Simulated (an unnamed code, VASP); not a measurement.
# Two plane-wave programs on Ta2N

```
Ta N
1.0
     3.08882    0.00000    0.00000
    -1.54441    2.67500    0.00000
     0.00000    0.00000    4.82935
Ta N
2 1
Direct
  0.66667 0.33333 0.74669
  0.33333 0.66667 0.25331
  0.00000 0.00000 0.00000
```

Alike in both runs: task single point; functional LDA; k mesh 18 × 18 × 10; occupations gaussian, width 0.15 eV; no spin polarisation.

```csv
,VASP,unnamed code
version,VASP 6.6.1,unnamed code
potentials or method,"VASP PAW LDA potentials, release 64 (Ta_pv, N), cutoff 520 eV","scalar-relativistic, plane waves, PAW"
valence electrons in the cell,27,31
```

The unnamed code gave:

* gap on the k mesh at the Fermi level (eV): none
* pressure (GPa): -7.8
* traceless stress, the component that is largest in VASP (GPa): -0.05
* rms of the force components (eV/Å): 0.077

**Question.** What did VASP give for the same quantities?

**Answer.** gap on the k mesh at the Fermi level (eV): none; pressure (GPa): -6.4; traceless stress, the component that is largest in VASP (GPa): -0.14; rms of the force components (eV/Å): 0.056.

LDA's correlation is that of Perdew and Zunger in VASP and of Perdew and Wang (1992) in the unnamed code. Atom by atom the forces differ by 0.021 eV/Å (rms over components). A gap of «none» marks a metal or a gap that the smearing closes. VASP's potentials hold 27 valence electrons a cell and the unnamed code's 31, so a difference there can come from the potentials and not from the codes.

Spin-orbit coupling is off throughout.

Time and hardware:

|  | VASP | unnamed code |
| --- | --- | --- |
| wall time | not given | 14 s |
| run on | 1 core | 2 threads |
| processor | AMD EPYC 7R13 | Arm Neoverse N1 |
| launch command | `mpirun -np 1 vasp_std > vasp.out` | `dft run input.yaml --threads 2 --pin off --max-ram 4096MiB --backend cpu --events-out ev --progress --plain --runs-dir out` |

Each run was timed once on a shared host, so it is rough. A time includes anything else that the run computed. The unnamed code was a development build. These times show the scale of the cost.
